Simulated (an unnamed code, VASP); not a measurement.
## CdH2O2: VASP beside the unnamed code

```xyz
5
Lattice="3.5155 0.0000 0.0000 -1.7578 3.0445 0.0000 0.0000 0.0000 4.7126" Properties=species:S:1:pos:R:3 pbc="T T T"
Cd    0.0000    0.0000    0.0000
H     1.7578    1.0148    2.5965
H     0.0000    2.0297    2.1162
O     1.7578    1.0148    3.5786
O     0.0000    2.0297    1.1340
```

Change from the starting cell: strain +0.000 along x and y, +0.015 along z, atoms carried along.

Alike in both runs: task single point; functional PBEsol; k mesh 9 × 9 × 6; occupations gaussian, width 0.05 eV; no spin polarisation.

|  | VASP | unnamed code |
| --- | --- | --- |
| version | VASP 6.6.1 | unnamed code |
| potentials or method | VASP PAW PBE potentials, release 64 (Cd, H, O) | scalar-relativistic, plane waves, PAW |
| plane-wave cutoff (eV) | 520 | 420 |
| valence electrons in the cell | 26 | 34 |

|  | VASP | unnamed code | unnamed code less VASP |
| --- | --- | --- | --- |
| gap on the k mesh at the Fermi level (eV) | 1.56 | 1.57 | +0.013 |
| least direct gap on the mesh (eV) | 1.87 | 1.89 | +0.012 |
| pressure (GPa) | -2.1 | -2.8 | -0.75 |
| traceless stress, the component that is largest in VASP (GPa) | -0.95 | -1.29 | -0.341 |
| rms of the force components (eV/Å) | 0.052 | 0.077 | +0.0250 |

VASP's potentials were made for PBE, not for PBEsol. Atom by atom the forces differ by 0.049 eV/Å (rms over components). The functional is the same, so the differences come from potentials, cutoffs and numerics. VASP's potentials hold 26 valence electrons a cell and the unnamed code's 34, so a difference there can come from the potentials and not from the codes.
